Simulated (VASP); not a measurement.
# Ni (Fm-3m) in VASP: notebook

Runs on Ni. Level: PBE. Tasks: single point.

Program: VASP 6.6.1. These are calculated values, not measurements. Logs are shortened: lines on timing, memory, paths and dates and some standing lists are left out, and cuts for length are marked.

**1. The cell of the first run**

It takes space group Fm-3m (No. 225, cubic). The conventional cell has a = 3.587 Å, b = 3.587 Å, c = 3.587 Å, α = 90.00°, β = 90.00°, γ = 90.00°. Ni (site symmetry m-3m) has 12 Ni at 2.54 Å within 3.3 Å.

**2. Single point, PBE**

INCAR reads:

```
PREC = Accurate ; ENCUT = 600
EDIFF = 1E-6 ; ISMEAR = -1
SIGMA = 0.1 ; LREAL = False
LASPH = True ; NELM = 120
ALGO = Normal ; ISIF = 2
LWAVE = False ; LCHARG = True
GGA = PE ; LELF = True
LVHAR = True ; NBANDS = 11
GGA_COMPAT = False
```

KPOINTS reads:

```
regular mesh
0
Gamma
  13 13 13
```

POSCAR reads:

```
Ni
1.0
    0.0000000000      1.7935000000      1.7935000000
    1.7935000000      0.0000000000      1.7935000000
    1.7935000000      1.7935000000      0.0000000000
Ni
1
Direct
    0.0000000000      0.0000000000      0.0000000000
```

Potentials or basis: VASP PAW PBE potentials, release 64 (Ni).

On the command line:

```
$ cat potpaw_PBE.64/Ni/POTCAR > POTCAR
$ mpirun -np 1 vasp_std > vasp.out
```

OUTCAR:

```text
PREC = Accurate
   ENCUT = 600
   EDIFF = 1E-6
   ISMEAR = -1
   LREAL = False
   LASPH = True
   NELM = 120
   ISIF = 2
   GGA = PE

 ion  position               nearest neighbor table
   1  0.000  0.000  0.000-

  LATTYP: Found a face centered cubic cell.
 ALAT       =     3.5870000000

  Lattice vectors:

 A1 = (   0.0000000000,   1.7935000000,   1.7935000000)
 A2 = (   1.7935000000,   0.0000000000,   1.7935000000)
 A3 = (   1.7935000000,   1.7935000000,   0.0000000000)

Analysis of symmetry for initial positions (statically):
=====================================================================
 Subroutine PRICEL returns:
 Original cell was already a primitive cell.

 Routine SETGRP: Setting up the symmetry group for a
 face centered cubic supercell.

 Subroutine GETGRP returns: Found 48 space group operations
 (whereof 48 operations were pure point group operations)
 out of a pool of 48 trial point group operations.

The static configuration has the point symmetry O_h .

Analysis of symmetry for dynamics (positions and initial velocities):
=====================================================================
 Subroutine PRICEL returns:
 Original cell was already a primitive cell.

 Routine SETGRP: Setting up the symmetry group for a
 face centered cubic supercell.

 Subroutine GETGRP returns: Found 48 space group operations
 (whereof 48 operations were pure point group operations)
 out of a pool of 48 trial point group operations.

The dynamic configuration has the point symmetry O_h .

 Subroutine INISYM returns: Found 48 space group operations
 (whereof 48 operations are pure point group operations),
 and found     1 'primitive' translations

----------------------------------------------------------------------------------------

                                     Primitive cell

  volume of cell :      11.5381

  direct lattice vectors                    reciprocal lattice vectors
     0.000000000  1.793500000  1.793500000    -0.278784500  0.278784500  0.278784500
     1.793500000  0.000000000  1.793500000     0.278784500 -0.278784500  0.278784500
     1.793500000  1.793500000  0.000000000     0.278784500  0.278784500 -0.278784500

  length of vectors
     2.536392024  2.536392024  2.536392024     0.482868918  0.482868918  0.482868918

  position of ions in fractional coordinates (direct lattice)
     0.000000000  0.000000000  0.000000000

  ion indices of the primitive-cell ions
   primitive index   ion index
                 1           1

----------------------------------------------------------------------------------------

 KPOINTS: regular mesh

Automatic generation of k-mesh.
 Grid dimensions read from file:
 generate k-points for:   13   13   13

 Generating k-lattice:

  Cartesian coordinates                     Fractional coordinates (reciprocal lattice)
    -0.021444962  0.021444962  0.021444962     0.076923077  0.000000000  0.000000000
     0.021444962 -0.021444962  0.021444962     0.000000000  0.076923077  0.000000000
     0.021444962  0.021444962 -0.021444962     0.000000000  0.000000000  0.076923077

  Length of vectors
     0.037143763  0.037143763  0.037143763

  Shift w.r.t. Gamma in fractional coordinates (k-lattice)
     0.000000000  0.000000000  0.000000000

 Subroutine IBZKPT returns following result:
 ===========================================

 Found     84 irreducible k-points:

 Following reciprocal coordinates:
            Coordinates               Weight
  0.000000  0.000000  0.000000      1.000000
  0.076923  0.000000  0.000000      8.000000
  0.153846  0.000000  0.000000      8.000000
  0.230769  0.000000  0.000000      8.000000
  0.307692  0.000000  0.000000      8.000000
  0.384615  0.000000  0.000000      8.000000
[... 16 lines left out ...]
  0.384615  0.153846  0.000000     24.000000
  0.461538  0.153846  0.000000     24.000000
 [... further k-points ...]
   k-points           NKPTS =     84   k-points in BZ     NKDIM =     84   number of bands    NBANDS=     11
   number of dos      NEDOS =    301   number of ions     NIONS =      1
   total plane-waves  NPLWV =   8000
   dimension x,y,z NGX =    20 NGY =   20 NGZ =   20
   dimension x,y,z NGXF=    40 NGYF=   40 NGZF=   40
   ions per type =               1
   NGX,Y,Z   is equivalent  to a cutoff of  13.11, 13.11, 13.11 a.u.
   NGXF,Y,Z  is equivalent  to a cutoff of  26.22, 26.22, 26.22 a.u.
 SYSTEM =  unknown system
   PREC   = accura    normal or accurate (medium, high low for compatibility)
   ISTART =      0    job   : 0-new  1-cont  2-samecut
   ICHARG =      2    charge: 1-file 2-atom 10-const
   ISPIN  =      1    spin polarized calculation?
   LNONCOLLINEAR =      F non collinear calculations
   LSORBIT =      F    spin-orbit coupling
   LASPH  =      T    aspherical Exc in radial PAW
   ENCUT  =  600.0 eV  44.10 Ry    6.64 a.u.   5.07  5.07  5.07*2*pi/ulx,y,z
   NELM   =    120;   NELMIN=  2; NELMDL= -5     # of ELM steps
   EDIFF  = 0.1E-05   stopping-criterion for ELM
   LREAL  =      F    real-space projection
   EDIFFG = 0.1E-04   stopping-criterion for IOM
   NSW    =      0    number of steps for IOM
   IBRION =     -1    ionic relax: 0-MD 1-quasi-New 2-CG
   NFREE  =      0    steps in history (QN), initial steepest desc. (CG)
   ISIF   =      2    stress and relaxation
   ISYM   =      2    0-nonsym 1-usesym 2-fastsym
   POTIM  = 0.5000    time-step for ionic-motion
   TEBEG  =    0.0;   TEEND  =   0.0 temperature during run
   PSTRESS=    0.0 pullay stress
   NELECT =      10.0000    total number of electrons
   NUPDOWN=      -1.0000    fix difference up-down
   EMIN   =  10.00;   EMAX   =-10.00  energy-range for DOS
   EFERMI =   0.00;   METHOD = LEGACY
   ISMEAR =    -1;   SIGMA  =   0.10  broadening in eV -4-tet -1-fermi 0-gaus
   EFERMI_NEDOS =   21; number of points for ismear=-14 and -15
   IALGO  =     38    algorithm
   IMIX   =      4    mixing-type and parameters
     AMIX     =   0.40;   BMIX     =  1.00
     AMIX_MAG =   1.60;   BMIX_MAG =  1.00
  volume/ion in A,a.u.               =      11.54        77.86
  Fermi-wavevector in a.u.,A,eV,Ry     =   1.560858  2.949594 33.147579  2.436278
  Thomas-Fermi vector in A             =   2.664009
   LORBIT       =      0    0 simple, 1 ext, 2 COOP (PROOUT), +10 PAW based schemes
   GGA     = PE    functional components
   LHFCALC =     F    Hartree Fock is set to
   AEXX    =    0.0000 exact exchange contribution
   IVDW    =     0    specifies the selected vdW correction
   LEPSILON=     F    determine dielectric tensor
   LRPA    =     F    only Hartree local field effects (RPA)
 non-spin polarized calculation
  energy-cutoff  :      600.00
  volume of cell :       11.54
 maximum number of plane-waves:       392
   NGX = 11   NGY = 11   NGZ = 11

 number of electron      10.0000000 magnetization

 number of electron       9.9999993 magnetization

 Free energy of the ion-electron system (eV)
  ---------------------------------------------------
  ext. energy  EPLUGINS =         0.00000000
  ---------------------------------------------------
  free energy    TOTEN  =        -5.43943721 eV

  energy without entropy =       -5.34544229  energy(sigma->0) =       -5.39243975

 E-fermi :   8.4046     XC(G=0): -12.9107

 val. band max:        8.4024601591   @ k =   0.4615   0.2308   0.0000
 cond. band min:       8.4053292680   @ k =  -0.4615   0.3846   0.0769
 fundamental gap:      0.0028691089
 Fermi energy:         8.4045713074

 k-point     1 :       0.0000    0.0000    0.0000
  band No.  band energies     occupation
      1      -0.0573      2.00000
      2       6.6823      2.00000
      3       6.6823      2.00000
      4       6.6823      2.00000
      5       7.6832      1.99853
      6       7.6832      1.99853
      7      31.7067      0.00000
      8      35.1914      0.00000
      9      35.1914      0.00000
     10      35.1914      0.00000
     11      38.0215      0.00000

 k-point     2 :       0.0769    0.0000    0.0000
  band No.  band energies     occupation
      1       0.1641      2.00000
      2       6.6255      2.00000
      3       6.7295      2.00000
      4       6.7295      2.00000
      5       7.6639      1.99879
      6       7.6639      1.99879
      7      30.7475      0.00000
      8      33.1524      0.00000
      9      34.6801      0.00000
     10      34.6801      0.00000
     11      38.7934      0.00000

 k-point     3 :       0.1538    0.0000    0.0000
  band No.  band energies     occupation
      1       0.8109      2.00000
      2       6.4853      2.00000
      3       6.8320      2.00000
      4       6.8320      2.00000
      5       7.6437      1.99901
      6       7.6437      1.99901
      7      27.2536      0.00000
      8      32.4373      0.00000
      9      33.8583      0.00000
     10      33.8583      0.00000
     11      39.2165      0.00000

 k-point     4 :       0.2308    0.0000    0.0000
  band No.  band energies     occupation
      1       1.8165      2.00000
      2       6.3540      2.00000
      3       6.8764      2.00000
      4       6.8764      2.00000
      5       7.7282      1.99769
      6       7.7282      1.99769
      7      23.4067      0.00000
      8      31.9139      0.00000
      9      33.1765      0.00000
     10      33.1765      0.00000
     11      38.9713      0.00000
[... 239 lines left out ...]
 k-point    22 :       0.3077    0.1538    0.0000
  band No.  band energies     occupation
      1       2.8592      2.00000
      2       5.9837      2.00000
      3       6.7978      2.00000
      4       7.1648      1.99999
      5       7.8201      1.99423
      6       8.0738      1.92938
      7      22.7272      0.00000
      8      28.3840      0.00000
      9      29.2379      0.00000
     10      31.4743      0.00000
     11      36.9548      0.00000

 k-point    23 :       0.3846    0.1538    0.0000
  band No.  band energies     occupation
      1       3.9177      2.00000
      2       6.0059      2.00000
      3       6.6085      2.00000
      4       7.0993      2.00000
      5       8.2688      1.59068
      6       8.5047      0.53750
      7      19.2183      0.00000
      8      28.0207      0.00000
      9      28.0717      0.00000
     10      30.7030      0.00000
     11      39.7065      0.00000

 k-point    24 :       0.4615    0.1538    0.0000
  band No.  band energies     occupation
      1       4.5636      2.00000
      2       6.1853      2.00000
      3       6.6360      2.00000
      4       7.0089      2.00000
      5       8.3795      1.12450
      6       9.5688      0.00002
      7      16.1736      0.00000
      8      26.7460      0.00000
      9      28.2597      0.00000
     10      30.3652      0.00000
     11      40.0914      0.00000

 [... further k-points ...]

------------------------ aborting loop because EDIFF is reached ----------------------------------------

  FORCE on cell =-STRESS in cart. coord.  units (eV):
  Direction    XX          YY          ZZ          XY          YZ          ZX
  --------------------------------------------------------------------------------------
  -------------------------------------------------------------------------------------
  Total       -0.7457143     -0.7457143     -0.7457143      0.0000000      0.0000000     -0.0000000
  in kB     -103.5497185   -103.5497185   -103.5497185      0.0000000      0.0000000     -0.0000000
  external PRESSURE =    -103.5497185 kB  Pullay stress =       0.0000000 kB

 VOLUME and BASIS-vectors are now :
 -----------------------------------------------------------------------------
  energy-cutoff  :      600.00
  volume of cell :       11.54
      direct lattice vectors                 reciprocal lattice vectors
     0.000000000  1.793500000  1.793500000    -0.278784500  0.278784500  0.278784500
     1.793500000  0.000000000  1.793500000     0.278784500 -0.278784500  0.278784500
     1.793500000  1.793500000  0.000000000     0.278784500  0.278784500 -0.278784500

 POSITION                                       TOTAL-FORCE (eV/Angst)
 -----------------------------------------------------------------------------------
      0.00000      0.00000      0.00000         0.000000      0.000000      0.000000
 -----------------------------------------------------------------------------------
    total drift:                                0.000000      0.000000      0.000000

  FREE ENERGIE OF THE ION-ELECTRON SYSTEM (eV)
  ---------------------------------------------------
  free  energy   TOTEN  =        -5.4394372074 eV

  energy  without entropy=       -5.3454422917  energy(sigma->0) =       -5.39243975
```

It took 23 s on 1 thread of Intel Xeon 8259CL, shared host; peak memory 0.13 GiB.

What came out:

- Free energy: -5.4394 eV
- Pressure: -10.4 GPa
- Band gap on the k mesh: zero (band 5 reaches 8.50 eV, above the bottom of band 6 at 7.64 eV)

Caveat: the run has no spin polarisation. Spin polarisation is off, so any magnetic state and its effect on volume and gap are missing.

**3. Single point, PBE**

INCAR reads:

```
  ALGO = Normal
  EDIFF = 1E-6
  ENCUT = 600
  GGA = PE
  GGA_COMPAT = False
  ISIF = 2
  ISMEAR = -1
  LASPH = True
  LCHARG = False
  LREAL = False
  LWAVE = False
  NBANDS = 11
  NELM = 120
  PREC = Accurate
  SIGMA = 0.3
```

KPOINTS reads:

```
k-points
0
Gamma
  13 13 13
```

POSCAR is that of step 2.

Potentials or basis: VASP PAW PBE potentials, release 64 (Ni).

On the command line:

```
$ cat potpaw_PBE.64/Ni/POTCAR > POTCAR
$ mpirun -np 1 vasp_std > vasp.out
```

Wall time 23 s (1 thread of Intel Xeon 8259CL, shared host); peak memory 0.13 GiB.

It converged, with:

```yaml
Free_energy: -5.7037 eV
Pressure: -7.7 GPa
Band_gap_on_the_k_mesh: zero (band 5 reaches 8.49 eV, above the bottom of band 6 at 7.62 eV)
```

Levels at points of the mesh, in eV from the Fermi level:
```
           k point  band 2  band 3  band 4  band 5  band 6  band 7  band 8  band 9
(0.00, 0.00, 0.00)   -1.90   -1.90   -1.90   -0.91   -0.91   23.14   26.62   26.62
```

Caveat: the run has no spin polarisation. Spin polarisation is off, so any magnetic state and its effect on volume and gap are missing.

**4. Single point, PBE**

INCAR reads:

```
SYSTEM = Ni
ALGO = Normal
EDIFF = 1E-6
ENCUT = 600
GGA = PE
GGA_COMPAT = .False.
ISIF = 2
ISMEAR = -1
LASPH = .True.
LCHARG = .False.
LREAL = .False.
LWAVE = .False.
NBANDS = 11
NELM = 120
PREC = Accurate
SIGMA = 0.1
```

KPOINTS reads:

```
k-points
0
Gamma
  13 13 13
  0 0 0
```

POSCAR is that of step 3.

On the command line:

```
$ cat potpaw_PBE.64/Ni/POTCAR > POTCAR
$ mpirun -np 1 vasp_std > vasp.out
```

It took 25 s on 1 thread of Intel Xeon 8259CL, shared host; peak memory 0.13 GiB.

It converged, with:

| Quantity | Value |
| --- | --- |
| Free energy | -5.4394 eV |
| Pressure | -10.4 GPa |
| Band gap on the k mesh | zero (band 5 reaches 8.50 eV, above the bottom of band 6 at 7.64 eV) |

Levels at points of the mesh, in eV from the Fermi level:
| k point | band 1 | band 2 | band 3 | band 4 | band 5 | band 6 | band 7 | band 8 | band 9 | band 10 |
| --- | --- | --- | --- | --- | --- | --- | --- | --- | --- | --- |
| (0.00, 0.00, 0.00) | -8.46 | -1.72 | -1.72 | -1.72 | -0.72 | -0.72 | 23.30 | 26.79 | 26.79 | 26.79 |

Caveat: the run has no spin polarisation.
